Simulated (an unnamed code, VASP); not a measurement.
Re2Te: VASP beside the unnamed code

```
Re Te
1.0
     3.03601    0.00000    0.00000
     0.00000    7.65531    0.00000
     0.00000    0.00000    4.43432
Re Te
4 2
Direct
  0.23846 0.33604 0.00000
  0.76154 0.66396 0.00000
  0.73846 0.16396 0.50000
  0.26154 0.83604 0.50000
  0.00000 0.00000 0.00000
  0.50000 0.50000 0.50000
```

Alike in both runs: functional PBE; k mesh 6 × 2 × 4; occupations gaussian, width 0.1 eV; no spin polarisation.

The unnamed code relaxed the structure, and its values are those at the end. VASP's run is a single point on that final structure, the one shown.

```csv
,VASP,unnamed code
version,VASP 6.6.1,unnamed code
potentials or method,"VASP PAW PBE potentials, release 64 (Re, Te)","scalar-relativistic, plane waves, PAW"
plane-wave cutoff (eV),600,420
valence electrons in the cell,40,92
```

```csv
,VASP,unnamed code,unnamed code less VASP
gap on the k mesh at the Fermi level (eV),none,none,-
pressure (GPa),0.0,0.0,-0.04
rms of the force components (eV/Å),0.012,0.012,-0.0002
```

A gap of «none» marks a metal or a gap that the smearing closes. VASP's potentials hold 40 valence electrons a cell and the unnamed code's 92, so a difference there can come from the potentials and not from the codes.

The k mesh is coarse, so the values compare programs but aren't converged. Neither program's run includes spin-orbit coupling.

Time and hardware:

|  | VASP | unnamed code |
| --- | --- | --- |
| wall time | not given | 19 s |
| run on | 1 core | 1 thread |
| processor | Intel Xeon Platinum 8175M (Skylake/Cascade Lake) | Intel Xeon 6975P-C (Granite Rapids) |
| launch command | `mpirun -np 1 vasp_std > vasp.out` | `dft run input.yaml --threads 1 --pin off --max-ram 2560MiB --backend cpu --events-out ev --progress --plain --runs-dir out` |

Each run was timed once on a host shared with other jobs, which can slow it. The unnamed code's time covers its whole relaxation, of 5 steps. The unnamed code was a development build.
